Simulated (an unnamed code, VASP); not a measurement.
**Hf2O in VASP and in the unnamed code**

The input INCAR:

```
SYSTEM = Hf2O
  ALGO = Normal
  EDIFF = 1E-6
  EDIFFG = -0.08
  ENCUT = 600
  GGA = PE
  IBRION = 2
  ISIF = 3
  ISMEAR = 0
  LASPH = .TRUE.
  LCHARG = .FALSE.
  LREAL = .FALSE.
  LWAVE = .FALSE.
  NELM = 100
  NSW = 36
  PREC = Accurate
  SIGMA = 0.2
```

Contents of KPOINTS:

```
k-points
0
G
  7 7 7
  0 0 0
```

File POSCAR:

```
Hf2O
1.0
   -1.7714454800      2.2222762700      2.9660381400
    1.7714454800     -2.2222762700      2.9660381400
    1.7714454800      2.2222762700     -2.9660381400
Hf O
2 1
Direct
    0.7606573900      0.7606573900      0.0000000000
    0.2393426100      0.2393426100      0.0000000000
    0.5000000000      0.5000000000      0.0000000000
```

Input for the unnamed code:

```yaml
crystal:
  lattice:
    - [-1.77144548, 2.22227627, 2.96603814]
    - [1.77144548, -2.22227627, 2.96603814]
    - [1.77144548, 2.22227627, -2.96603814]
  atoms:
    - { symbol: Hf, position: [0.76065739, 0.76065739, 0.0] }
    - { symbol: Hf, position: [0.23934261, 0.23934261, 0.0] }
    - { symbol: O, position: [0.5, 0.5, 0.0] }
basis:
  ecutwfc: 420
kpoints:
  mp_grid: { grid: [7, 7, 7] }
hamiltonian:
  xc: pbe
scf:
  occupations: { method: gaussian, width: 0.2 }
  lower_state_search: "off"
output:
  forces: true
  stress: true
  eigenvalues: true
relax:
  adjacent_minimum: "off"
  f_tol: 0.08
  max_steps: 16
  cell: { stress_tol: 0.8 }
```

Alike in both runs: task relaxation of cell and atoms; functional PBE; k mesh 7 × 7 × 7; occupations gaussian, width 0.2 eV; no spin polarisation.

|  | VASP | unnamed code |
| --- | --- | --- |
| version | VASP 6.6.1 | unnamed code |
| potentials or method | VASP PAW PBE potentials, release 64 (Hf_pv, O), cutoff 600 eV | scalar-relativistic, plane waves, PAW |
| valence electrons in the cell | 26 | 58 |

The unnamed code gave:

```
gap on the k mesh at the Fermi level, each at its own relaxed structure (eV) : none
relaxed volume (Å³/atom)                                                     : 22.15
relaxed cell length with the largest relative difference (Å)                 : 4.963
```

What did VASP give for the same quantities?

gap on the k mesh at the Fermi level, each at its own relaxed structure (eV): none; relaxed volume (Å³/atom): 22.10; relaxed cell length with the largest relative difference (Å): 4.963.

A gap of «none» marks a metal or a gap that the smearing closes. VASP's potentials hold 26 valence electrons a cell and the unnamed code's 58, so a difference there can come from the potentials and not from the codes.

Neither program's run includes spin-orbit coupling. Noted on VASP's run: the volume moved by over 15 %.

Cost of the runs:

|  | VASP | unnamed code |
| --- | --- | --- |
| wall time | not given | 64 s |
| run on | 1 core | 1 thread |
| processor | Intel Xeon Platinum 8559C (Emerald Rapids) | Intel Xeon 6975P-C (Granite Rapids) |
| launch command | `mpirun -np 1 vasp_std > vasp.out` | `dft run input.yaml --threads 1 --pin off --max-ram 2560MiB --backend cpu --events-out ev --progress --plain --runs-dir out` |

Each time is that of a single run on a host shared with other jobs, which can slow it. The unnamed code's time covers its whole relaxation, of 16 steps. The unnamed code was a development build. These times show the scale of the cost.
